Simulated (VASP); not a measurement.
**PmAs: single point with PBE**

Crystal: PmAs.

```
Pm As
1.0
     3.57149    0.00000    0.00000
     0.00000    3.57149    0.00000
     0.00000    0.00000    3.57149
Pm As
1 1
Direct
  0.00000 0.00000 0.00000
  0.50000 0.50000 0.50000
```

```
Program             : VASP 6.6.1
Task                : single point
Functional          : PBE
Potentials or basis : VASP PAW PBE potentials, release 64 (Pm, As)
Cutoff              : 520 eV
k mesh              : 10 × 10 × 10
Occupations         : gaussian, width 0.05 eV
Spin                : collinear spin, ferromagnetic start
Starting moments    : [4.0, 0.0] μB
```

```yaml
Pressure: 5.9 GPa
Net_moment: 4.13 μB per cell
Site_moments: Pm +4.26; As -0.20 μB
Valence_electrons_inside_the_program's_atomic_spheres: Pm 12.39; As 2.83
```

Levels at points of the mesh, in eV from the Fermi level:
Spin up:
| k point | band 10 | band 11 | band 12 | band 13 | band 14 | band 15 |
| --- | --- | --- | --- | --- | --- | --- |
| (0.00, 0.00, 0.00) | -0.74 | -0.74 | -0.05 | -0.05 | -0.05 | 1.30 |
| (0.50, 0.00, 0.00) | -0.71 | -0.54 | -0.54 | -0.25 | 0.05 | 0.05 |
| (0.50, 0.50, 0.00) | -0.65 | -0.46 | -0.21 | 0.14 | 0.18 | 0.18 |
| (0.50, 0.50, 0.50) | -0.64 | -0.64 | -0.64 | 0.11 | 0.11 | 0.11 |
Spin down:
```
           k point  band 6  band 7  band 8  band 9  band 10  band 11
(0.00, 0.00, 0.00)   -0.10   -0.10    0.30    0.30     0.30     2.28
(0.50, 0.00, 0.00)   -4.70   -0.74   -0.74    1.12     1.83     2.37
(0.50, 0.50, 0.00)   -2.30   -2.30    0.47    0.67     2.49     2.49
(0.50, 0.50, 0.50)   -4.14   -4.14   -4.14    2.52     2.52     2.52
```

Wall time 94 s on 1 thread of AMD EPYC 7R13 Processor (Zen 3), on a shared host, peak memory 0.22 GiB.

Caveat: the magnetic or orbital state may not be the lowest; spin-orbit coupling is left out, which moves the levels of the heavy elements; without U or exact exchange the f levels are misplaced, which can close gaps and shift moments and volumes. The state reached can hang on the start; a lower one may exist.
